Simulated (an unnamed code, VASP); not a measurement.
**Rh in VASP and in the unnamed code**

INCAR

```
SYSTEM = Rh
PREC     = Accurate       ! precision mode
ENCUT    = 520            ! plane-wave cutoff, eV
EDIFF    = 1E-6           ! SCF threshold, eV
ISMEAR   = 0              ! smearing method
SIGMA    = 0.15           ! smearing width, eV
LREAL    = .FALSE.        ! projectors in reciprocal space
LASPH    = .TRUE.         ! aspherical terms in the spheres
NELM     = 60             ! most SCF steps
ALGO     = Normal         ! electronic algorithm
ISIF     = 2              ! what is computed and relaxed
LWAVE    = .FALSE.        ! write WAVECAR
LCHARG   = .FALSE.        ! write CHGCAR
GGA      = PE             ! functional
NBANDS   = 14             ! bands
```

Contents of KPOINTS:

```
regular mesh
0
G
  26 26 26
  0 0 0
```

POSCAR

```
Rh
1.0
    0.0000000000      1.9628395472      1.9628395472
    1.9628395472      0.0000000000      1.9628395472
    1.9628395472      1.9628395472      0.0000000000
Rh
1
Direct
    0.0000000000      0.0000000000      0.0000000000
```

Input for the unnamed code:

```yaml
crystal:
  lattice:
    - [0.0, 1.9628395472, 1.9628395472]
    - [1.9628395472, 0.0, 1.9628395472]
    - [1.9628395472, 1.9628395472, 0.0]
  atoms:
    - { symbol: Rh, position: [0.0, 0.0, 0.0] }
basis:
  ecutwfc: 420
kpoints:
  mp_grid: { grid: [26, 26, 26] }
hamiltonian:
  xc: pbe
scf:
  occupations: { method: gaussian, width: 0.15 }
output:
  forces: true
  stress: true
  eigenvalues: true
```

Change from the starting cell: strain +0.025 along x and y, +0.025 along z, atoms carried along.

Alike in both runs: task single point; functional PBE; k mesh 26 × 26 × 26; occupations gaussian, width 0.15 eV; no spin polarisation.

|  | VASP | unnamed code |
| --- | --- | --- |
| version | VASP 6.6.1 | unnamed code |
| potentials or method | VASP PAW PBE potentials, release 64 (Rh_pv) | scalar-relativistic, plane waves, PAW |
| plane-wave cutoff (eV) | 520 | 420 |
| valence electrons in the cell | 15 | 17 |

The unnamed code gave:

- gap on the k mesh at the Fermi level (eV): none
- pressure (GPa): -15.6

Estimate VASP's values.

gap on the k mesh at the Fermi level (eV): none; pressure (GPa): -15.5.

A gap of «none» marks a metal or a gap that the smearing closes. With one functional, cell and mesh, what is left measures potentials, basis and numerics. VASP's potentials hold 15 valence electrons a cell and the unnamed code's 17, so a difference there can come from the potentials and not from the codes.

Run times:

|  | VASP | unnamed code |
| --- | --- | --- |
| wall time | not given | 2.5 s |
| run on | 1 core | 2 threads |
| processor | Intel Xeon 8259CL | Intel Xeon at 2.7 GHz |
| launch command | `mpirun -np 1 vasp_std > vasp.out` | `dft run input.yaml --threads 2 --pin off --max-ram 5120MiB --backend cpu --events-out ev --progress --plain --runs-dir out` |

Each time is that of a single run on a host shared with other jobs, which can slow it. A time includes anything else that the run computed. The unnamed code was a development build. These times show the scale of the cost.
